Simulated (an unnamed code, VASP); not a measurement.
## Ru2Rh in VASP and in the unnamed code

```
CELL_PARAMETERS angstrom
0.00000 3.54392 3.54392
3.54392 0.00000 3.54392
3.54392 3.54392 0.00000
ATOMIC_POSITIONS crystal
Ru 0.62500 0.12500 0.62500
Ru 0.62500 0.62500 0.12500
Ru 0.12500 0.62500 0.62500
Ru 0.62500 0.62500 0.62500
Rh 0.25000 0.25000 0.25000
Rh 0.00000 0.00000 0.00000
```

Change from the starting cell: species swapped into the HoIr2 type (Fd-3m, No. 227).

Alike in both runs: functional PBE; k mesh 10 × 10 × 10; occupations gaussian, width 0.1 eV; collinear spin.

The unnamed code relaxed the structure, and its values are those at the end. VASP's run is a single point on that final structure, the one shown.

|  | VASP | unnamed code |
| --- | --- | --- |
| version | VASP 6.6.1 | unnamed code |
| potentials or method | VASP PAW PBE potentials, release 64 (Ru_pv, Rh_pv) | scalar-relativistic, plane waves, PAW |
| plane-wave cutoff (eV) | 520 | 420 |
| valence electrons in the cell | 86 | 98 |

```tsv
	VASP	unnamed code	unnamed code less VASP
gap on the k mesh at the Fermi level (eV)	none	none	-
pressure (GPa)	0.0	0.0	-0.04
net moment per atom (μB)	0.00	0.00	-0.001
```

A gap of «none» marks a metal or a gap that the smearing closes. VASP's potentials hold 86 valence electrons a cell and the unnamed code's 98, so a difference there can come from the potentials and not from the codes. The unnamed code's warnings: seeded moment not kept.

Cost of the runs:

- unnamed code: 286 s of wall time on 1 thread of an AMD EPYC (Zen 3), started by `dft run input.yaml --threads 1 --pin off --max-ram 2560MiB --backend cpu --events-out ev --progress --plain --runs-dir out`.

Each time is that of a single run on a host shared with other jobs, which can slow it. The unnamed code's time covers its whole relaxation, of 4 steps. The unnamed code was a development build.
